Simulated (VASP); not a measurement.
Input of a VASP 6.6.1 run:

Contents of INCAR:

```
  PREC = Accurate
  ENCUT = 520
  EDIFF = 1E-6
  ISMEAR = -1
  SIGMA = 0.05
  LREAL = Auto
  LASPH = T
  NELM = 80
  ALGO = Normal
  ISIF = 2
  LWAVE = F
  LCHARG = F
  GGA = PE
  IVDW = 12
  NBANDS = 46
```

KPOINTS

```
regular mesh
0
Gamma
  2 2 2
```

POSCAR

```
Mg2NCl
1.0
   -3.3213330000     -1.9175730000      6.0029770000
    3.3213330000     -1.9175730000      6.0029770000
    0.0000000000      3.8351450000      6.0029770000
Mg N Cl
8 4 4
Direct
    0.2254484911      0.1939250034      0.2425147654
    0.8229858614      0.7447040390      0.7378495012
    0.7572462971      0.7065437629      0.2060480886
    0.2790370381      0.2680474746      0.7985811463
    0.7211461300      0.2136992705      0.7352093074
    0.2823046818      0.7948398597      0.2404350527
    0.2527662506      0.7257389998      0.7035601649
    0.7481146398      0.2934779021      0.2890972142
    0.5043057380      0.5080692872      0.4982088068
   -0.0010224470     -0.0009321218      0.4901123612
    0.0085579386      0.5027872134     -0.0132089772
    0.5074839788     -0.0036361046      0.0158442718
   -0.0329382274      0.0248397792     -0.0007638213
    0.5022778909      0.5062521989      0.0030846474
    0.4845980272      0.0075907533      0.5114299241
   -0.0226035251      0.4992953631      0.5218293957
```

Potentials or basis: VASP PAW PBE potentials, release 64 (Mg, N, Cl).

Command:

```sh
$ cat potpaw_PBE.64/Mg/POTCAR potpaw_PBE.64/N/POTCAR potpaw_PBE.64/Cl/POTCAR > POTCAR
$ mpirun -np 1 vasp_std > vasp.out
```

What does it give for the dispersion energy per atom?

-0.290 eV.

What does it give for the largest force?

1.682 eV/Å.

Stress tensor (GPa, compression positive):
```
-1.60  0.37  2.12
 0.37 -2.12 -0.25
 2.12 -0.25 -2.66
```

Caveat: the k points lie up to 0.57 Å⁻¹ apart; forces of over 1 eV/Å act on the atoms, so gaps and moduli don't describe the material at rest.

Run time: the PBE+D3(BJ) single point behind this (16 atoms in its input) took 2 min on one MPI rank of Intel Xeon 6975P-C (Granite Rapids). The host was shared with other jobs.
